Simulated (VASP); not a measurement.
SbPd:

```
Pd Sb
1.0
     0.00000    2.73155    2.73155
     2.73155    0.00000    2.73155
     2.73155    2.73155    0.00000
Pd Sb
1 1
Direct
  0.50000 0.50000 0.50000
  0.00000 0.00000 0.00000
```

Base run:

```yaml
Program: VASP 6.6.1
Functional: PBEsol
Potentials_or_basis: VASP PAW PBE potentials, release 64 (Pd, Sb)
Cutoff: 500 eV
k_mesh: 10 × 10 × 10
Occupations: methfessel-paxton, width 0.05 eV
Spin: no spin polarisation
```

Its results: band gap on the k mesh zero (an odd number of electrons rules out a gap without spin polarisation); pressure -0.1 GPa.

Q: The run is repeated on the same cell with these changes: functional from PBEsol to RPBE; occupations from methfessel-paxton, width 0.05 eV to methfessel-paxton, width 0.01 eV. What comes out?

A: Band gap on the k mesh zero (an odd number of electrons rules out a gap without spin polarisation); pressure 7.7 GPa.

Caveats: the PAW data sets were made with another functional, which shifts forces and pressure a little; spin-orbit coupling is left out, which moves the levels of the heavy elements; an odd number of electrons without spin polarisation forces a metal; a magnetic or distorted state may lie lower; the cell stands under pressure (at least some runs).

Wall times with 2 atoms in the input: RPBE single point, 31 s; PBEsol single point, 47 s. They ran on one MPI rank of Intel Xeon 8481C. Launch command: `mpirun -np 1 vasp_std > vasp.out`. This isn't a like-for-like benchmark. The hosts were shared with other jobs.
